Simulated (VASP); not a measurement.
# B17HN18 (a cell with a defect) in VASP: single point with LDA

Aim: the single point of B17HN18 (a cell with a defect) with LDA.

All numbers are computed with VASP 6.6.1; they aren't measurements. Logs are shortened: lines on timing, memory, paths and dates and some standing lists are left out, and cuts for length are marked.

### Step 1. The cell of the first run

The cell holds a defect, 36 atoms: a = 7.465 Å, b = 7.465 Å, c = 6.495 Å, α = 90.00°, β = 90.00°, γ = 120.00°.

### Step 2. Single point, LDA

Contents of INCAR:

```
ALGO     = Normal         # electronic algorithm
EDIFF    = 1E-6           # SCF threshold, eV
ENCUT    = 520            # plane-wave cutoff, eV
GGA      = CA             # functional
GGA_COMPAT= False        
ISIF     = 2              # what is computed and relaxed
ISMEAR   = -1             # smearing method
LASPH    = True           # aspherical terms in the spheres
LCHARG   = False          # write CHGCAR
LREAL    = Auto         
LWAVE    = False          # write WAVECAR
NBANDS   = 95             # bands
NELM     = 120            # most SCF steps
PREC     = Accurate       # precision mode
SIGMA    = 0.01           # smearing width, eV
```

Contents of KPOINTS:

```
Automatic mesh
0
Gamma
  1 1 1
  0.25 0.25 0.25
```

Contents of POSCAR:

```
B17HN18
1.0
    7.4650312844      0.0000000000      0.0000000000
   -3.7325156422      6.4649067324      0.0000000000
    0.0000000000      0.0000000000      6.4954828762
B N H
17 18 1
Direct
    0.1139811671      0.2233212368      0.2501859363
    0.2181363283      0.1100973822      0.7358733544
    0.1138431900      0.5565453877      0.2524351455
    0.2225195391      0.4434091818      0.7595591706
    0.1137773493      0.8899429576      0.2491390673
    0.2184481740      0.7782766673      0.7545129476
    0.4473380276      0.2235178966      0.2489220191
    0.5510008691      0.1111876287      0.7436093916
    0.4474354516      0.5564681101      0.2517997991
    0.4472677875      0.8899334828      0.2511256234
    0.5577330552      0.7833582592      0.7641285443
    0.7804681448      0.2233459939      0.2501728724
    0.8874087389      0.1174490701      0.7540890379
    0.7802223214      0.5565164288      0.2512417171
    0.8800418864      0.4446217856      0.7538463605
    0.7804636885      0.8898115574      0.2511694251
    0.8852203123      0.7834075010      0.7520254934
    0.1094357225      0.2234510272      0.7491130123
    0.2245368582      0.1125251546      0.2473601849
    0.1086538865      0.5569270445      0.7591610320
    0.2246005330      0.4457766858      0.2534356264
    0.1077555415      0.8889338731      0.7479440170
    0.2246205050      0.7791935598      0.2512672270
    0.4338016263      0.2095874866      0.7157149945
    0.5580134783      0.1124830418      0.2478298787
    0.4400032817      0.5691259952      0.7817073487
    0.5579690900      0.4457635092      0.2517078608
    0.4405379948      0.8890997662      0.7569783987
    0.5580144345      0.7792384552      0.2539820896
    0.7734746106      0.2243983182      0.7518909780
    0.8912830710      0.1125510173      0.2507433717
    0.7877439517      0.5699016399      0.7386883659
    0.8912949517      0.4458690840      0.2509076044
    0.7783189702      0.8972184591      0.7597221245
    0.8912869982      0.7792734910      0.2496800276
    0.5146466501      0.3661189883      0.6933110340
```

Potentials or basis: VASP PAW LDA potentials, release 64 (B, N, H).

Run with:

```sh
$ cat potpaw_LDA.64/B/POTCAR potpaw_LDA.64/N/POTCAR potpaw_LDA.64/H/POTCAR > POTCAR
$ mpirun -np 1 vasp_std > vasp.out
```

OUTCAR:

```text
EDIFF = 1E-6
   ENCUT = 520
   GGA = CA
   ISIF = 2
   ISMEAR = -1
   LASPH = True
   LREAL = Auto
   NELM = 120
   PREC = Accurate

 ion  position               nearest neighbor table
   1  0.114  0.223  0.250-  19 1.43  21 1.44  31 1.44
   2  0.218  0.110  0.736-  24 1.40  22 1.43  18 1.44
   3  0.114  0.557  0.252-  21 1.43  33 1.44  23 1.44
   4  0.223  0.443  0.760-  26 1.42  18 1.42  20 1.47
   5  0.114  0.890  0.249-  23 1.43  35 1.44  19 1.44
   6  0.218  0.778  0.755-  20 1.43  22 1.43  28 1.44
[... 17 lines left out ...]
  24  0.434  0.210  0.716-  36 1.02   2 1.40   8 1.41
  25  0.558  0.112  0.248-   7 1.43  12 1.44  10 1.44
  26  0.440  0.569  0.782-  11 1.39   4 1.42
  27  0.558  0.446  0.252-   9 1.43  14 1.44   7 1.44
  28  0.441  0.889  0.757-   6 1.44   8 1.44  11 1.44
  29  0.558  0.779  0.254-  10 1.43  16 1.44   9 1.44
  30  0.773  0.224  0.752-  15 1.42  13 1.43   8 1.44
  31  0.891  0.113  0.251-  12 1.43   1 1.44  16 1.44
  32  0.788  0.570  0.739-  17 1.38  15 1.42
  33  0.891  0.446  0.251-  14 1.43  12 1.44   3 1.44
  34  0.778  0.897  0.760-  13 1.42  11 1.43  17 1.43
  35  0.891  0.779  0.250-  16 1.43   5 1.44  14 1.44
  36  0.515  0.366  0.693-  24 1.02

  LATTYP: Found a hexagonal cell.
 ALAT       =     7.4650312844
 C/A-ratio  =     0.8701213202

  Lattice vectors:

 A1 = (   7.4650312844,   0.0000000000,   0.0000000000)
 A2 = (  -3.7325156422,   6.4649067324,   0.0000000000)
 A3 = (   0.0000000000,   0.0000000000,   6.4954828762)

Analysis of symmetry for initial positions (statically):
=====================================================================
 Subroutine PRICEL returns:
 Original cell was already a primitive cell.

 Routine SETGRP: Setting up the symmetry group for a
 hexagonal supercell.

 Subroutine GETGRP returns: Found  1 space group operations
 (whereof  1 operations were pure point group operations)
 out of a pool of 24 trial point group operations.

The static configuration has the point symmetry C_1 .

Analysis of symmetry for dynamics (positions and initial velocities):
=====================================================================
 Subroutine PRICEL returns:
 Original cell was already a primitive cell.

 Routine SETGRP: Setting up the symmetry group for a
 hexagonal supercell.

 Subroutine GETGRP returns: Found  1 space group operations
 (whereof  1 operations were pure point group operations)
 out of a pool of 24 trial point group operations.

The dynamic configuration has the point symmetry C_1 .

 Subroutine INISYM returns: Found  1 space group operations
 (whereof  1 operations are pure point group operations),
 and found     1 'primitive' translations

----------------------------------------------------------------------------------------

                                     Primitive cell

  volume of cell :     313.4768

  direct lattice vectors                    reciprocal lattice vectors
     7.465031284  0.000000000  0.000000000     0.133957911  0.077340636  0.000000000
    -3.732515642  6.464906732  0.000000000     0.000000000  0.154681273  0.000000000
     0.000000000  0.000000000  6.495482876     0.000000000  0.000000000  0.153953142

  length of vectors
     7.465031284  7.465031284  6.495482876     0.154681273  0.154681273  0.153953142

  position of ions in fractional coordinates (direct lattice)
     0.113981167  0.223321237  0.250185936
     0.218136328  0.110097382  0.735873354
     0.113843190  0.556545388  0.252435146
     0.222519539  0.443409182  0.759559171
     0.113777349  0.889942958  0.249139067
     0.218448174  0.778276667  0.754512948
[... 28 lines left out ...]
     0.891286998  0.779273491  0.249680028
     0.514646650  0.366118988  0.693311034

  ion indices of the primitive-cell ions
   primitive index   ion index
                 1           1
                 2           2
                 3           3
                 4           4
                 5           5
                 6           6
[... 28 lines left out ...]
                35          35
                36          36

----------------------------------------------------------------------------------------

 KPOINTS: Automatic mesh

Automatic generation of k-mesh.
 Grid dimensions read from file:
 generate k-points for:    1    1    1

 Generating k-lattice:

  Cartesian coordinates                     Fractional coordinates (reciprocal lattice)
     0.133957911  0.077340636  0.000000000     1.000000000 -0.000000000  0.000000000
     0.000000000  0.154681273  0.000000000     0.000000000  1.000000000  0.000000000
     0.000000000  0.000000000  0.153953142     0.000000000  0.000000000  1.000000000

  Length of vectors
     0.154681273  0.154681273  0.153953142

  Shift w.r.t. Gamma in fractional coordinates (k-lattice)
     0.250000000  0.250000000  0.250000000

 Subroutine IBZKPT returns following result:
 ===========================================

 Found      6 irreducible k-points:

 Following reciprocal coordinates:
            Coordinates               Weight
  0.250000  0.250000  0.250000      2.000000
 -0.250000  0.500000  0.250000      2.000000
  0.500000  0.250000  0.250000      2.000000
 -0.250000 -0.250000  0.250000      2.000000
  0.250000  0.500000  0.250000      2.000000
  0.500000 -0.250000  0.250000      2.000000
   k-points           NKPTS =      6   k-points in BZ     NKDIM =      6   number of bands    NBANDS=     95
   number of dos      NEDOS =    301   number of ions     NIONS =     36
   total plane-waves  NPLWV = 150528
   dimension x,y,z NGX =    56 NGY =   56 NGZ =   48
   dimension x,y,z NGXF=   112 NGYF=  112 NGZF=   96
   ions per type =              17  18   1
   NGX,Y,Z   is equivalent  to a cutoff of  12.47, 12.47, 12.29 a.u.
   NGXF,Y,Z  is equivalent  to a cutoff of  24.94, 24.94, 24.57 a.u.
 SYSTEM =  unknown system
   PREC   = accura    normal or accurate (medium, high low for compatibility)
   ISTART =      0    job   : 0-new  1-cont  2-samecut
   ICHARG =      2    charge: 1-file 2-atom 10-const
   ISPIN  =      1    spin polarized calculation?
   LNONCOLLINEAR =      F non collinear calculations
   LSORBIT =      F    spin-orbit coupling
   LASPH  =      T    aspherical Exc in radial PAW
   ENCUT  =  520.0 eV  38.22 Ry    6.18 a.u.  13.88 13.88 12.08*2*pi/ulx,y,z
   NELM   =    120;   NELMIN=  2; NELMDL= -5     # of ELM steps
   EDIFF  = 0.1E-05   stopping-criterion for ELM
   LREAL  =      T    real-space projection
   EDIFFG = 0.1E-04   stopping-criterion for IOM
   NSW    =      0    number of steps for IOM
   IBRION =     -1    ionic relax: 0-MD 1-quasi-New 2-CG
   NFREE  =      0    steps in history (QN), initial steepest desc. (CG)
   ISIF   =      2    stress and relaxation
   ISYM   =      2    0-nonsym 1-usesym 2-fastsym
   POTIM  = 0.5000    time-step for ionic-motion
   TEBEG  =    0.0;   TEEND  =   0.0 temperature during run
   PSTRESS=    0.0 pullay stress
   NELECT =     142.0000    total number of electrons
   NUPDOWN=      -1.0000    fix difference up-down
   EMIN   =  10.00;   EMAX   =-10.00  energy-range for DOS
   EFERMI =   0.00;   METHOD = LEGACY
   ISMEAR =    -1;   SIGMA  =   0.01  broadening in eV -4-tet -1-fermi 0-gaus
   EFERMI_NEDOS =   21; number of points for ismear=-14 and -15
   IALGO  =     38    algorithm
   IMIX   =      4    mixing-type and parameters
     AMIX     =   0.40;   BMIX     =  1.00
     AMIX_MAG =   1.60;   BMIX_MAG =  1.00
  volume/ion in A,a.u.               =       8.71        58.76
  Fermi-wavevector in a.u.,A,eV,Ry     =   1.257291  2.375936 21.507829  1.580781
  Thomas-Fermi vector in A             =   2.390957
   LORBIT       =      0    0 simple, 1 ext, 2 COOP (PROOUT), +10 PAW based schemes
   GGA     = CA    functional components
   LHFCALC =     F    Hartree Fock is set to
   AEXX    =    0.0000 exact exchange contribution
   IVDW    =     0    specifies the selected vdW correction
   LEPSILON=     F    determine dielectric tensor
   LRPA    =     F    only Hartree local field effects (RPA)
 non-spin polarized calculation
  energy-cutoff  :      520.00
  volume of cell :      313.48
 maximum number of plane-waves:      8452
   NGX = 27   NGY = 27   NGZ = 25

 number of electron     142.0000006 magnetization

 Free energy of the ion-electron system (eV)
  ---------------------------------------------------
  ext. energy  EPLUGINS =         0.00000000
  ---------------------------------------------------
  free energy    TOTEN  =      -335.79196340 eV

  energy without entropy =     -335.78786479  energy(sigma->0) =     -335.78991409

 E-fermi :   2.0384     XC(G=0): -10.6230

 val. band max:        2.0140134185   @ k =   0.2500   0.2500   0.2500
 cond. band min:       2.0600492422   @ k =   0.5000  -0.2500   0.2500
 fundamental gap:      0.0460358236
 Fermi energy:         2.0383825133

 k-point     1 :       0.2500    0.2500    0.2500
  band No.  band energies     occupation
      1     -15.1142      2.00000
      2     -14.8457      2.00000
      3     -14.6456      2.00000
      4     -14.4415      2.00000
      5     -14.3492      2.00000
      6     -14.1748      2.00000
[... 75 lines left out ...]
     82       8.8418      0.00000
     83       9.1394      0.00000

 k-point     2 :      -0.2500    0.5000    0.2500
  band No.  band energies     occupation
      1     -15.1150      2.00000
      2     -14.8451      2.00000
      3     -14.6484      2.00000
      4     -14.4427      2.00000
      5     -14.3504      2.00000
      6     -14.1702      2.00000
[... 75 lines left out ...]
     82       8.8867      0.00000
     83       9.1224      0.00000

 k-point     3 :       0.5000    0.2500    0.2500
  band No.  band energies     occupation
      1     -15.1013      2.00000
      2     -14.8396      2.00000
      3     -14.6934      2.00000
      4     -14.4359      2.00000
      5     -14.3577      2.00000
      6     -14.1418      2.00000
[... 75 lines left out ...]
     82       8.8383      0.00000
     83       9.1206      0.00000

 k-point     4 :      -0.2500   -0.2500    0.2500
  band No.  band energies     occupation
      1     -15.1117      2.00000
      2     -14.8519      2.00000
      3     -14.6452      2.00000
      4     -14.4364      2.00000
      5     -14.3492      2.00000
      6     -14.1756      2.00000
[... 75 lines left out ...]
     82       8.8317      0.00000
     83       9.1181      0.00000

 k-point     5 :       0.2500    0.5000    0.2500
  band No.  band energies     occupation
      1     -15.1114      2.00000
      2     -14.8534      2.00000
      3     -14.6498      2.00000
      4     -14.4349      2.00000
      5     -14.3490      2.00000
      6     -14.1724      2.00000
[... 75 lines left out ...]
     82       8.8723      0.00000
     83       9.1265      0.00000

 k-point     6 :       0.5000   -0.2500    0.2500
  band No.  band energies     occupation
      1     -15.1000      2.00000
      2     -14.8421      2.00000
      3     -14.6942      2.00000
      4     -14.4340      2.00000
      5     -14.3576      2.00000
      6     -14.1413      2.00000
[... 75 lines left out ...]
     82       8.8256      0.00000
     83       9.1216      0.00000
 [bands above 83 left out]

------------------------ aborting loop because EDIFF is reached ----------------------------------------

  FORCE on cell =-STRESS in cart. coord.  units (eV):
  Direction    XX          YY          ZZ          XY          YZ          ZX
  --------------------------------------------------------------------------------------
  -------------------------------------------------------------------------------------
  Total       -0.4688401     12.3425411     -0.5985424      0.1824090      0.0340717      0.0004665
  in kB       -2.3962381     63.0826349     -3.0591455      0.9322909      0.1741404      0.0023845
  external PRESSURE =      19.2090838 kB  Pullay stress =       0.0000000 kB

 VOLUME and BASIS-vectors are now :
 -----------------------------------------------------------------------------
  energy-cutoff  :      520.00
  volume of cell :      313.48
      direct lattice vectors                 reciprocal lattice vectors
     7.465031284  0.000000000  0.000000000     0.133957911  0.077340636  0.000000000
    -3.732515642  6.464906732  0.000000000     0.000000000  0.154681273  0.000000000
     0.000000000  0.000000000  6.495482876     0.000000000  0.000000000  0.153953142

 POSITION                                       TOTAL-FORCE (eV/Angst)
 -----------------------------------------------------------------------------------
      0.01732      1.44375      1.62508        -0.169584      0.111736      0.015090
      1.21745      0.71177      4.77985         0.014009     -0.027215      0.027993
     -1.22747      3.59801      1.63969        -0.159633      0.100047     -0.022176
      0.00608      2.86660      4.93370        -0.006920      0.449080      0.141560
     -2.47237      5.75340      1.61828        -0.172012      0.102091     -0.010875
     -1.27421      5.03149      4.90093         0.163306     -0.165675     -0.011566
[... 28 lines left out ...]
      3.74483      5.03793      1.62179         0.166370     -0.111095      0.010437
      2.47531      2.36693      4.50339         0.007862      0.510110      0.013979
 -----------------------------------------------------------------------------------
    total drift:                               -0.001689      0.002100      0.004239

  FREE ENERGIE OF THE ION-ELECTRON SYSTEM (eV)
  ---------------------------------------------------
  free  energy   TOTEN  =      -335.7919634014 eV

  energy  without entropy=     -335.7878647873  energy(sigma->0) =     -335.78991409
```

It took 6.2 min on 1 thread of Intel Xeon 8481C, shared host; peak memory 0.37 GiB.

Results:

```yaml
Free_energy: -335.7920 eV
Pressure: 1.9 GPa
Largest_force: 0.615 eV/Å
Band_gap_on_the_k_mesh: 0.05 eV
```

Forces in eV/Å, atoms in the order of the input:
```
B   -0.170  0.112  0.015
B    0.014 -0.027  0.028
B   -0.160  0.100 -0.022
B   -0.007  0.449  0.142
B   -0.172  0.102 -0.011
B    0.163 -0.166 -0.012
B   -0.174  0.068  0.036
B   -0.135 -0.206 -0.018
B   -0.204  0.119 -0.013
B   -0.175  0.101 -0.011
B   -0.085 -0.287  0.059
B   -0.175  0.099 -0.013
B    0.203 -0.199 -0.001
B   -0.145  0.134  0.019
B    0.284  0.425 -0.057
B   -0.170  0.090  0.000
B   -0.005 -0.058  0.002
N   -0.103 -0.023 -0.091
N    0.175 -0.100  0.004
N   -0.221 -0.233 -0.038
N    0.167 -0.099 -0.017
N   -0.100  0.029  0.001
N    0.169 -0.092  0.012
N    0.207 -0.573  0.081
N    0.175 -0.084  0.025
N    0.068  0.094 -0.059
N    0.167 -0.109 -0.003
N   -0.026  0.187 -0.059
N    0.186 -0.100 -0.022
N   -0.134  0.012 -0.041
N    0.169 -0.091  0.002
N   -0.079 -0.095  0.076
N    0.166 -0.113  0.003
N   -0.048  0.135 -0.042
N    0.166 -0.111  0.010
H    0.008  0.510  0.014
```

Levels at points of the mesh, in eV from the valence-band top:
```tsv
k point	band 67	band 68	band 69	band 70	band 71	band 72	band 73	band 74	band 75	band 76
(0.25, 0.25, 0.25)	-0.65	-0.46	-0.30	-0.18	0.00	0.38	4.58	4.69	4.94	5.49
```
